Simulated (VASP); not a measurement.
# ScSi2 (P6/mmm) in VASP: further runs

The runs below take ScSi2 through relaxation of cell and atoms, with r2SCAN.

All numbers are computed with VASP 6.6.1; they aren't measurements. Logs are shortened: lines on timing, memory, paths and dates and some standing lists are left out, and cuts for length are marked.

## Step 1: The cell of the first run

Symmetry: P6/mmm, No. 191, hexagonal system. The conventional cell has a = 3.660 Å, b = 3.660 Å, c = 3.870 Å, α = 90.00°, β = 90.00°, γ = 120.00°. Within 3.9 Å of Sc (site symmetry 6/mmm) lie 12 Si at 2.87 Å and 8 Sc at 3.66 to 3.87 Å. Si (site symmetry -6m2) has 3 Si at 2.11 Å and 6 Sc at 2.87 Å within 2.9 Å.

## Step 2: Relaxation of cell and atoms, r2SCAN, target pressure 2 GPa, at which the enthalpy is minimised

POSCAR reads:

```
ScSi2
1.0
    3.6600000000      0.0000000000      0.0000000000
   -1.8300000000      3.1696529779      0.0000000000
    0.0000000000      0.0000000000      3.8700000000
Sc Si
1 2
Direct
    0.0000000000      0.0000000000      0.0000000000
    0.6666666667      0.3333333333      0.5000000000
    0.3333333333      0.6666666667      0.5000000000
```

INCAR.step1 reads:

```
  PREC = Accurate
  ENCUT = 600
  ISMEAR = -1
  SIGMA = 0.05
  LREAL = F
  LASPH = T
  NELM = 60
  GGA = PE
  ALGO = Normal
  EDIFF = 1E-4
  LWAVE = T
  LCHARG = F
```

INCAR.step2 reads:

```
  PREC = Accurate
  ENCUT = 600
  EDIFF = 1E-6
  ISMEAR = -1
  SIGMA = 0.05
  LREAL = F
  LASPH = T
  NELM = 60
  ALGO = Normal
  ISIF = 3
  LWAVE = F
  LCHARG = F
  METAGGA = R2SCAN
  LMIXTAU = T
  IBRION = 2
  NSW = 60
  EDIFFG = -0.01
  PSTRESS = 20.0
  ISTART = 1
```

KPOINTS reads:

```
regular mesh
0
Gamma
  8 8 7
```

Potentials or basis: VASP PAW PBE potentials, release 64 (Sc_sv, Si).

Run with:

```console
$ cat potpaw_PBE.64/Sc_sv/POTCAR potpaw_PBE.64/Si/POTCAR > POTCAR
$ cp INCAR.step1 INCAR
$ mpirun -np 1 vasp_std > vasp.out
$ cp INCAR.step2 INCAR
$ mpirun -np 1 vasp_std > vasp.out
```

OUTCAR:

```text
PREC = Accurate
   ENCUT = 600
   EDIFF = 1E-6
   ISMEAR = -1
   LREAL = F
   LASPH = T
   NELM = 60
   ISIF = 3
   METAGGA = R2SCAN
   IBRION = 2
   NSW = 60
   EDIFFG = -0.01
   PSTRESS = 20.0
   ISTART = 1

 ion  position               nearest neighbor table
   1  0.000  0.000  0.000-   2 2.87   3 2.87   2 2.87   3 2.87   2 2.87   2 2.87   3 2.87   3 2.87
                             2 2.87   2 2.87   3 2.87   3 2.87
   2  0.667  0.333  0.500-   3 2.11   3 2.11   3 2.11   1 2.87   1 2.87   1 2.87   1 2.87   1 2.87
                             1 2.87
   3  0.333  0.667  0.500-   2 2.11   2 2.11   2 2.11   1 2.87   1 2.87   1 2.87   1 2.87   1 2.87
                             1 2.87

  LATTYP: Found a hexagonal cell.
 ALAT       =     3.6600000000
 C/A-ratio  =     1.0573770492

  Lattice vectors:

 A1 = (   3.6600000000,   0.0000000000,   0.0000000000)
 A2 = (  -1.8300000000,   3.1696529779,   0.0000000000)
 A3 = (   0.0000000000,   0.0000000000,   3.8700000000)

Analysis of symmetry for initial positions (statically):
=====================================================================
 Subroutine PRICEL returns:
 Original cell was already a primitive cell.

 Routine SETGRP: Setting up the symmetry group for a
 hexagonal supercell.

 Subroutine GETGRP returns: Found 24 space group operations
 (whereof 24 operations were pure point group operations)
 out of a pool of 24 trial point group operations.

The static configuration has the point symmetry D_6h.

Analysis of symmetry for dynamics (positions and initial velocities):
=====================================================================
 Subroutine PRICEL returns:
 Original cell was already a primitive cell.

 Routine SETGRP: Setting up the symmetry group for a
 hexagonal supercell.

 Subroutine GETGRP returns: Found 24 space group operations
 (whereof 24 operations were pure point group operations)
 out of a pool of 24 trial point group operations.

The dynamic configuration has the point symmetry D_6h.

 Subroutine INISYM returns: Found 24 space group operations
 (whereof 24 operations are pure point group operations),
 and found     1 'primitive' translations

----------------------------------------------------------------------------------------

                                     Primitive cell

  volume of cell :      44.8956
[... 118 lines left out ...]
   AEXX    =    0.0000 exact exchange contribution
   IVDW    =     0    specifies the selected vdW correction
   LEPSILON=     F    determine dielectric tensor
   LRPA    =     F    only Hartree local field effects (RPA)
 conjugate gradient relaxation of ions
 non-spin polarized calculation
  energy-cutoff  :      600.00
  volume of cell :       44.90
 maximum number of plane-waves:      1533
 NGX is ok and might be reduce to    30

--------------------------------------- Ionic step        1  -------------------------------------------

 number of electron      19.0000000 magnetization

 Free energy of the ion-electron system (eV)
  ---------------------------------------------------
  ext. energy  EPLUGINS =         0.00000000
  ---------------------------------------------------
  free energy    TOTEN  =       -29.24565181 eV

  energy without entropy =      -29.23260959  energy(sigma->0) =      -29.23913070

------------------------ aborting loop because EDIFF is reached ----------------------------------------

  FORCE on cell =-STRESS in cart. coord.  units (eV):
  Direction    XX          YY          ZZ          XY          YZ          ZX
  --------------------------------------------------------------------------------------
  -------------------------------------------------------------------------------------
  Total       10.2329340     10.2329340      0.3230144      0.0000000      0.0000000      0.0000000
  in kB      365.1800044    365.1800044     11.5273279      0.0000000      0.0000000      0.0000000
  external PRESSURE =     227.2957789 kB  Pullay stress =      20.0000000 kB
[... 100 lines left out ...]
  energy  without entropy=      -29.9424749028  energy(sigma->0) =      -29.95085547

  enthalpy is  TOTEN    =       -29.3115557511 eV   P V=        0.6476802953

[... ionic steps 4 to 9 ...]

--------------------------------------- Ionic step       10  -------------------------------------------

 number of electron      18.9999998 magnetization

------------------------ aborting loop because EDIFF is reached ----------------------------------------
[... 73 lines left out ...]
--------------------------------------- Ionic step       12  -------------------------------------------

 number of electron      18.9999998 magnetization

 Free energy of the ion-electron system (eV)
  ---------------------------------------------------
  ext. energy  EPLUGINS =         0.00000000
  ---------------------------------------------------
  free energy    TOTEN  =       -30.00258523 eV

  energy without entropy =      -29.97983731  energy(sigma->0) =      -29.99121127

 E-fermi :   8.2814     XC(G=0): -11.5223

 val. band max:        8.2791946300   @ k =   0.2500   0.1250   0.4286
 cond. band min:       8.3156212813   @ k =   0.2500   0.1250   0.2857
 fundamental gap:      0.0364266513
 Fermi energy:         8.2813970150

 k-point     1 :       0.0000    0.0000    0.0000
  band No.  band energies     occupation
      1     -43.6608      2.00000
      2     -21.3601      2.00000
      3     -21.3600      2.00000
      4     -21.2988      2.00000
      5      -5.2972      2.00000
      6       4.2746      2.00000
      7       4.2746      2.00000
      8       6.2681      2.00000
      9       7.0105      2.00000
     10       7.2453      2.00000
     11       8.8403      0.00003
     12       8.8403      0.00003
     13      10.1016      0.00000
[... 354 lines left out ...]
  band No.  band energies     occupation
      1     -43.6538      2.00000
      2     -21.3990      2.00000
      3     -21.3637      2.00000
      4     -21.3553      2.00000
      5      -3.1253      2.00000
      6       0.0838      2.00000
      7       3.5133      2.00000
      8       4.0085      2.00000
      9       5.8538      2.00000
     10       7.6440      1.99999
     11       9.4215      0.00000
     12      10.8335      0.00000
     13      10.8984      0.00000

 [... further k-points ...]

------------------------ aborting loop because EDIFF is reached ----------------------------------------

  FORCE on cell =-STRESS in cart. coord.  units (eV):
  Direction    XX          YY          ZZ          XY          YZ          ZX
  --------------------------------------------------------------------------------------
  -------------------------------------------------------------------------------------
  Total        0.6049094      0.6049094      0.6031979      0.0000000     -0.0000000      0.0000000
  in kB       19.5583944     19.5583944     19.5030557      0.0000000     -0.0000000      0.0000000
  external PRESSURE =      -0.4600518 kB  Pullay stress =      20.0000000 kB
[... 22 lines left out ...]
  energy  without entropy=      -29.9798373115  energy(sigma->0) =      -29.99121127

  enthalpy is  TOTEN    =       -29.3840176670 eV   P V=        0.6185675663

 reached required accuracy - stopping structural energy minimisation
```

OUTCAR.step1:

```text
PREC = Accurate
   ENCUT = 600
   ISMEAR = -1
   LREAL = F
   LASPH = T
[... 612 lines left out ...]
      0.00000      0.00000      0.00000         0.000000      0.000000      0.000000
      1.83000      1.05655      1.93500        -0.000000      0.000000      0.000000
     -0.00000      2.11310      1.93500         0.000000     -0.000000      0.000000
 -----------------------------------------------------------------------------------
    total drift:                                0.000000     -0.000000      0.000000

  FREE ENERGIE OF THE ION-ELECTRON SYSTEM (eV)
  ---------------------------------------------------
  free  energy   TOTEN  =       -17.3469363935 eV

  energy  without entropy=      -17.3334453441  energy(sigma->0) =      -17.34019087
```

OSZICAR.step1:

```text
N       E                     dE             d eps       ncg     rms          rms(c)
DAV:   1     0.145766531723E+03    0.14577E+03   -0.89100E+03  1048   0.154E+03
DAV:   2    -0.855559884884E+01   -0.15432E+03   -0.15247E+03  1066   0.430E+02
DAV:   3    -0.193168151580E+02   -0.10761E+02   -0.10278E+02  1707   0.972E+01
DAV:   4    -0.195923708552E+02   -0.27556E+00   -0.27360E+00  1559   0.126E+01
DAV:   5    -0.195988301720E+02   -0.64593E-02   -0.63705E-02  1468   0.178E+00    0.113E+01
DAV:   6    -0.173736726708E+02    0.22252E+01   -0.96078E+00  1761   0.334E+01    0.494E+00
DAV:   7    -0.173615579064E+02    0.12115E-01   -0.28744E-01  1405   0.490E+00    0.287E+00
DAV:   8    -0.173477036260E+02    0.13854E-01   -0.32955E-02  1409   0.253E+00    0.397E-01
DAV:   9    -0.173470238334E+02    0.67979E-03   -0.80801E-03  1635   0.124E+00    0.196E-01
DAV:  10    -0.173471465121E+02   -0.12268E-03   -0.33109E-03  1679   0.596E-01    0.104E-01
DAV:  11    -0.173469455885E+02    0.20092E-03   -0.18098E-03  1731   0.483E-01    0.268E-02
DAV:  12    -0.173469363935E+02    0.91950E-05   -0.46882E-05   770   0.102E-01
   1 F= -.17346936E+02 E0= -.17340191E+02  d E =-.134910E-01
```

It took 8.2 min on 1 thread of Intel Xeon 6975P-C (Granite Rapids), shared host; peak memory 0.2 GiB.

What came out:

* Free energy: -30.0026 eV
* Relaxed volume: 16.52 Å³/atom
* Relaxed cell: a = 3.984 Å, b = 3.984 Å, c = 3.605 Å, α = 90.00°, β = 90.00°, γ = 120.00°
* Space group after relaxing (to 0.1 Å): P6/mmm (No. 191)
* Energy change on relaxing (the run minimises the enthalpy): -252.3 meV/atom
* Ionic steps: 12
* Pressure after relaxing: 2.0 GPa
* Band gap on the k mesh: zero (an odd number of electrons rules out a gap without spin polarisation)

Step by step:
```
step  energy change (eV)  largest force (eV/Å)  pressure (GPa)  volume (Å³)
   1              0.0000                0.0000           24.73        44.90
   2             -0.3849                0.0000          -11.22        59.72
   3             -0.7136                0.0000           -0.97        51.88
   4             -0.7118                0.0000           -0.54        51.70
   5             -0.7100                0.0000           -0.20        51.56
   6             -0.7460                0.0000            1.51        50.23
   7             -0.7475                0.0000            3.09        49.22
   8             -0.7457                0.0000            3.40        49.04
   9             -0.7600                0.0000            1.29        49.85
  10             -0.7580                0.0000            1.81        49.65
  11             -0.7572                0.0000            1.93        49.58
  12             -0.7569                0.0000            1.95        49.55
```

Final structure:
```yaml
crystal:
  lattice:
    - [3.98418, 0.00000, 0.00000]
    - [-1.99209, 3.45041, 0.00000]
    - [0.00000, 0.00000, 3.60461]
  atoms:
    - { symbol: Sc, position: [0.00000, 0.00000, 0.00000] }
    - { symbol: Si, position: [0.66667, 0.33333, 0.50000] }
    - { symbol: Si, position: [0.33333, 0.66667, 0.50000] }
```

Caveat: the cell is relaxed towards a set pressure, so the run minimises the enthalpy, not the energy; the PAW data sets were made with another functional, which shifts forces and pressure a little; an odd number of electrons without spin polarisation forces a metal; a magnetic or distorted state may lie lower. Zero-point motion and thermal expansion aren't in these numbers.

## Step 3: Relaxation of cell and atoms, r2SCAN, target pressure 5 GPa, at which the enthalpy is minimised

POSCAR is that of step 2.

INCAR.step1 reads:

```
SYSTEM = ScSi2
ALGO = Normal
EDIFF = 1E-4
ENCUT = 600
GGA = PE
ISMEAR = -1
LASPH = .TRUE.
LCHARG = .FALSE.
LREAL = .FALSE.
LWAVE = .TRUE.
NELM = 60
PREC = Accurate
SIGMA = 0.05
```

INCAR.step2 reads:

```
SYSTEM = ScSi2
ALGO = Normal
EDIFF = 1E-7
EDIFFG = -0.01
ENCUT = 600
IBRION = 2
ISIF = 3
ISMEAR = -1
ISTART = 1
LASPH = .TRUE.
LCHARG = .FALSE.
LMIXTAU = .TRUE.
LREAL = .FALSE.
LWAVE = .FALSE.
METAGGA = R2SCAN
NELM = 60
NSW = 60
PREC = Accurate
PSTRESS = 50.0
SIGMA = 0.05
```

KPOINTS reads:

```
k-points
0
G
  8 8 7
  0 0 0
```

Potentials or basis: VASP PAW PBE potentials, release 64 (Sc_sv, Si).

Run with:

```console
$ cat potpaw_PBE.64/Sc_sv/POTCAR potpaw_PBE.64/Si/POTCAR > POTCAR
$ cp INCAR.step1 INCAR
$ mpirun -np 1 vasp_std > vasp.out
$ cp INCAR.step2 INCAR
$ mpirun -np 1 vasp_std > vasp.out
```

It took 8.2 min on 1 thread of Intel Xeon 6975P-C (Granite Rapids), shared host; peak memory 0.2 GiB.

Results (log left out):

- Free energy: -29.9732 eV
- Relaxed volume: 16.06 Å³/atom
- Relaxed cell: a = 3.959 Å, b = 3.959 Å, c = 3.549 Å, α = 90.00°, β = 90.00°, γ = 120.00°
- Space group after relaxing (to 0.1 Å): P6/mmm (No. 191)
- Energy change on relaxing (the run minimises the enthalpy): -242.5 meV/atom
- Ionic steps: 10
- Pressure after relaxing: 5.0 GPa
- Band gap on the k mesh: zero (an odd number of electrons rules out a gap without spin polarisation)

Step by step:
```tsv
step	energy change (eV)	largest force (eV/Å)	pressure (GPa)	volume (Å³)
1	0.0000	0.0000	24.73	44.90
2	-0.5261	0.0000	-9.55	57.54
3	-0.7126	0.0000	1.20	50.85
4	-0.7080	0.0000	1.63	50.68
5	-0.7327	0.0000	4.11	49.01
6	-0.7175	0.0000	5.83	48.00
7	-0.7095	0.0000	6.38	47.72
8	-0.7342	0.0000	4.31	48.41
9	-0.7286	0.0000	4.91	48.21
10	-0.7275	0.0000	4.97	48.17
```

Final structure:
```
Sc Si
1.0
     3.95874    0.00000    0.00000
    -1.97937    3.42837    0.00000
     0.00000    0.00000    3.54943
Sc Si
1 2
Cartesian
  -1.9794 3.4284 0.0000
  1.9794 1.1428 1.7747
  0.0000 2.2856 1.7747
```

Levels at points of the mesh, in eV from the Fermi level:
```tsv
k point	band 5	band 6	band 7	band 8	band 9	band 10	band 11	band 12	band 13
(0.00, 0.00, 0.00)	-13.75	-4.12	-4.12	-1.91	-1.34	-1.01	0.53	0.53	1.89
(0.50, 0.00, 0.00)	-11.17	-9.95	-4.86	-3.07	-1.90	1.30	1.77	1.85	2.22
```

Caveat: the cell is relaxed towards a set pressure, so the run minimises the enthalpy, not the energy; the PAW data sets were made with another functional, which shifts forces and pressure a little; an odd number of electrons without spin polarisation forces a metal; a magnetic or distorted state may lie lower.

(Continued in part 2 of 2.)

The gap in the log of VASP goes by the Fermi energy; the results here count the filled bands.